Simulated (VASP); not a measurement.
# MgAl2C2 (P-3m1) in VASP: relaxation of cell and atoms with LDA

Aim: the relaxation of cell and atoms of MgAl2C2 with LDA.

Everything below comes from runs of VASP 6.6.1. Logs are shortened: lines on timing, memory, paths and dates and some standing lists are left out, and cuts for length are marked.

## (1) The cell of the first run

It takes space group P-3m1 (No. 164, trigonal). Conventional cell: a = 3.377 Å, b = 3.377 Å, c = 5.817 Å, α = 90.00°, β = 90.00°, γ = 120.00°. Within 3.4 Å of Mg (site symmetry -3m) lie 6 C at 2.49 Å and 6 Al at 2.94 Å and 6 Mg at 3.38 Å. Al (site symmetry 3m) has 4 C at 2.06 to 2.08 Å and 3 Al at 2.42 Å within 2.7 Å. Within 2.7 Å of C (site symmetry 3m) lie 4 Al at 2.06 to 2.08 Å and 3 Mg at 2.49 Å.

## (2) Relaxation of cell and atoms, LDA

The input, INCAR:

```
SYSTEM = MgAl2C2
ALGO = Normal ; EDIFF = 1E-7
EDIFFG = -0.05 ; ENCUT = 600
GGA_COMPAT = .FALSE. ; IBRION = 2
ISIF = 3 ; ISMEAR = 0
LASPH = .TRUE. ; LCHARG = .FALSE.
LREAL = .FALSE. ; LWAVE = .FALSE.
NELM = 120 ; NELMIN = 4
NSW = 100 ; PREC = Accurate
SIGMA = 0.1
```

The input, KPOINTS:

```
k-points
0
G
  6 6 4
  0 0 0
```

The input, POSCAR:

```
MgAl2C2
1.0
    3.3770000000      0.0000000000      0.0000000000
   -1.6885000000      2.9245677886      0.0000000000
    0.0000000000      0.0000000000      5.8170000000
Mg Al C
1 2 2
Direct
    0.0000000000      0.0000000000      0.0000000000
    0.3333333333      0.6666666667      0.3773000000
    0.6666666667      0.3333333333      0.6227000000
    0.3333333333      0.6666666667      0.7346000000
    0.6666666667      0.3333333333      0.2654000000
```

Potentials or basis: VASP PAW LDA potentials, release 64 (Mg, Al, C).

Started as:

```bash
$ cat potpaw_LDA.64/Mg/POTCAR potpaw_LDA.64/Al/POTCAR potpaw_LDA.64/C/POTCAR > POTCAR
$ mpirun -np 1 vasp_std > vasp.out
```

OUTCAR:

```text
SYSTEM = MgAl2C2
   EDIFF = 1E-7
   EDIFFG = -0.05
   ENCUT = 600
   IBRION = 2
   ISIF = 3
   ISMEAR = 0
   LASPH = .TRUE.
   LREAL = .FALSE.
   NELM = 120
   NELMIN = 4
   NSW = 100
   PREC = Accurate

 ion  position               nearest neighbor table
   1  0.000  0.000  0.000-   4 2.49   5 2.49   5 2.49   4 2.49   5 2.49   4 2.49   2 2.94   3 2.94
                             2 2.94   3 2.94   3 2.94   2 2.94
   2  0.333  0.667  0.377-   5 2.06   5 2.06   5 2.06   4 2.08   3 2.42   3 2.42   3 2.42   1 2.94
                             1 2.94   1 2.94
   3  0.667  0.333  0.623-   4 2.06   4 2.06   4 2.06   5 2.08   2 2.42   2 2.42   2 2.42   1 2.94
                             1 2.94   1 2.94
   4  0.333  0.667  0.735-   3 2.06   3 2.06   3 2.06   2 2.08   1 2.49   1 2.49   1 2.49
   5  0.667  0.333  0.265-   2 2.06   2 2.06   2 2.06   3 2.08   1 2.49   1 2.49   1 2.49

  LATTYP: Found a hexagonal cell.
 ALAT       =     3.3770000000
 C/A-ratio  =     1.7225347942

  Lattice vectors:

 A1 = (   3.3770000000,   0.0000000000,   0.0000000000)
 A2 = (  -1.6885000000,   2.9245677886,   0.0000000000)
 A3 = (   0.0000000000,   0.0000000000,   5.8170000000)

Analysis of symmetry for initial positions (statically):
=====================================================================
 Subroutine PRICEL returns:
 Original cell was already a primitive cell.

 Routine SETGRP: Setting up the symmetry group for a
 hexagonal supercell.

 Subroutine GETGRP returns: Found 12 space group operations
 (whereof 12 operations were pure point group operations)
 out of a pool of 24 trial point group operations.

The static configuration has the point symmetry D_3d.

Analysis of symmetry for dynamics (positions and initial velocities):
=====================================================================
 Subroutine PRICEL returns:
 Original cell was already a primitive cell.

 Routine SETGRP: Setting up the symmetry group for a
 hexagonal supercell.

 Subroutine GETGRP returns: Found 12 space group operations
 (whereof 12 operations were pure point group operations)
 out of a pool of 24 trial point group operations.

The dynamic configuration has the point symmetry D_3d.

 Subroutine INISYM returns: Found 12 space group operations
 (whereof 12 operations are pure point group operations),
 and found     1 'primitive' translations

----------------------------------------------------------------------------------------

                                     Primitive cell

[... 90 lines left out ...]
   LNONCOLLINEAR =      F non collinear calculations
   LSORBIT =      F    spin-orbit coupling
   LASPH  =      T    aspherical Exc in radial PAW
   ENCUT  =  600.0 eV  44.10 Ry    6.64 a.u.   6.74  6.74 11.62*2*pi/ulx,y,z
   NELM   =    120;   NELMIN=  4; NELMDL= -5     # of ELM steps
   EDIFF  = 0.1E-06   stopping-criterion for ELM
   LREAL  =      F    real-space projection
   EDIFFG = -.5E-01   stopping-criterion for IOM
   NSW    =    100    number of steps for IOM
   IBRION =      2    ionic relax: 0-MD 1-quasi-New 2-CG
   NFREE  =      1    steps in history (QN), initial steepest desc. (CG)
   ISIF   =      3    stress and relaxation
   ISYM   =      2    0-nonsym 1-usesym 2-fastsym
   POTIM  = 0.5000    time-step for ionic-motion
   TEBEG  =    0.0;   TEEND  =   0.0 temperature during run
   PSTRESS=    0.0 pullay stress
   NELECT =      16.0000    total number of electrons
   NUPDOWN=      -1.0000    fix difference up-down
   EMIN   =  10.00;   EMAX   =-10.00  energy-range for DOS
   EFERMI =   0.00;   METHOD = LEGACY
   ISMEAR =     0;   SIGMA  =   0.10  broadening in eV -4-tet -1-fermi 0-gaus
   EFERMI_NEDOS =   21; number of points for ismear=-14 and -15
   IALGO  =     38    algorithm
   IMIX   =      4    mixing-type and parameters
     AMIX     =   0.40;   BMIX     =  1.00
     AMIX_MAG =   1.60;   BMIX_MAG =  1.00
  volume/ion in A,a.u.               =      11.49        77.54
  Fermi-wavevector in a.u.,A,eV,Ry     =   1.069098  2.020302 15.551061  1.142971
  Thomas-Fermi vector in A             =   2.204767
   LORBIT       =      0    0 simple, 1 ext, 2 COOP (PROOUT), +10 PAW based schemes
   GGA     = CA    functional components
   LHFCALC =     F    Hartree Fock is set to
   AEXX    =    0.0000 exact exchange contribution
   IVDW    =     0    specifies the selected vdW correction
   LEPSILON=     F    determine dielectric tensor
   LRPA    =     F    only Hartree local field effects (RPA)
 conjugate gradient relaxation of ions
 non-spin polarized calculation
 Gauss-broadening in eV      SIGMA  =   0.10
  energy-cutoff  :      600.00
  volume of cell :       57.45
 maximum number of plane-waves:      1940
 NGX is ok and might be reduce to    28

--------------------------------------- Ionic step        1  -------------------------------------------

 number of electron      16.0000000 magnetization

 Free energy of the ion-electron system (eV)
  ---------------------------------------------------
  ext. energy  EPLUGINS =         0.00000000
  ---------------------------------------------------
  free energy    TOTEN  =       -30.56854899 eV

  energy without entropy =      -30.56854899  energy(sigma->0) =      -30.56854899

------------------------ aborting loop because EDIFF is reached ----------------------------------------

  FORCE on cell =-STRESS in cart. coord.  units (eV):
  Direction    XX          YY          ZZ          XY          YZ          ZX
  --------------------------------------------------------------------------------------
  -------------------------------------------------------------------------------------
  Total       -0.9714302     -0.9714302     -2.1719613     -0.0000000      0.0000000      0.0000000
  in kB      -27.0913324    -27.0913324    -60.5718506     -0.0000000      0.0000000      0.0000000
  external PRESSURE =     -38.2515051 kB  Pullay stress =       0.0000000 kB
[... 182 lines left out ...]
--------------------------------------- Ionic step        6  -------------------------------------------

 number of electron      16.0000000 magnetization

 Free energy of the ion-electron system (eV)
  ---------------------------------------------------
  ext. energy  EPLUGINS =         0.00000000
  ---------------------------------------------------
  free energy    TOTEN  =       -31.09951273 eV

  energy without entropy =      -31.09951273  energy(sigma->0) =      -31.09951273

 E-fermi :   7.3063     XC(G=0): -11.1191

 val. band max:        6.8640389347   @ k =   0.1667  -0.0000   0.0000
 cond. band min:       8.7123486226   @ k =   0.5000   0.0000   0.2500
 fundamental gap:      1.8483096879
 Fermi energy:         7.3062647096

 k-point     1 :       0.0000    0.0000    0.0000
  band No.  band energies     occupation
      1      -6.5157      2.00000
      2      -3.8193      2.00000
      3       0.2588      2.00000
      4       5.7538      2.00000
      5       5.7538      2.00000
      6       6.6615      2.00000
      7       6.6615      2.00000
      8       6.6767      2.00000
      9      10.5791      0.00000
     10      11.6038      0.00000
     11      13.5713      0.00000
     12      13.5713      0.00000
[... 375 lines left out ...]
  FREE ENERGIE OF THE ION-ELECTRON SYSTEM (eV)
  ---------------------------------------------------
  free  energy   TOTEN  =       -31.0995127280 eV

  energy  without entropy=      -31.0995127280  energy(sigma->0) =      -31.09951273

 reached required accuracy - stopping structural energy minimisation
```

Run time: 84 s. Hardware: 1 thread of Intel Xeon 8481C, shared host; peak memory 0.18 GiB.

Results:

- Free energy: -31.0995 eV
- Relaxed volume: 11.06 Å³/atom
- Relaxed cell: a = 3.345 Å, b = 3.345 Å, c = 5.704 Å, α = 90.00°, β = 90.00°, γ = 120.00°
- Space group after relaxing (to 0.1 Å): P-3m1 (No. 164)
- Energy gained by relaxing: 106.2 meV/atom
- Ionic steps: 6
- Pressure after relaxing: 0.0 GPa
- Largest force after relaxing: 0.026 eV/Å
- Band gap on the k mesh: 1.85 eV (least direct gap 3.05 eV)

Forces in eV/Å, atoms in the order of the input:
```
Mg   0.000  0.000  0.000
Al   0.000  0.000  0.013
Al   0.000  0.000 -0.013
C    0.000  0.000  0.026
C    0.000  0.000 -0.026
```

Stress tensor (GPa, compression positive):
```
 0.15  0.00  0.00
 0.00  0.15  0.00
 0.00  0.00 -0.37
```

Step by step:
| step | energy change (eV) | largest force (eV/Å) | pressure (GPa) | volume (Å³) |
| --- | --- | --- | --- | --- |
| 1 | 0.0000 | 3.0127 | -3.83 | 57.45 |
| 2 | -0.5175 | 0.3676 | 1.07 | 55.20 |
| 3 | -0.5175 | 0.3778 | 1.13 | 55.18 |
| 4 | -0.5280 | 0.1042 | -1.14 | 55.76 |
| 5 | -0.5280 | 0.1044 | -1.13 | 55.76 |
| 6 | -0.5310 | 0.0258 | -0.02 | 55.28 |

Final structure:
```
Mg Al C
1.0
     3.34540    0.00000    0.00000
    -1.67270    2.89720    0.00000
     0.00000    0.00000    5.70379
Mg Al C
1 2 2
Direct
  0.00000 0.00000 0.00000
  0.33333 0.66667 0.34936
  0.66667 0.33333 0.65064
  0.33333 0.66667 0.73115
  0.66667 0.33333 0.26885
```

Caveat: the relaxation stopped at a loose force limit of 0.05 eV/Å, so its end isn't a converged minimum.
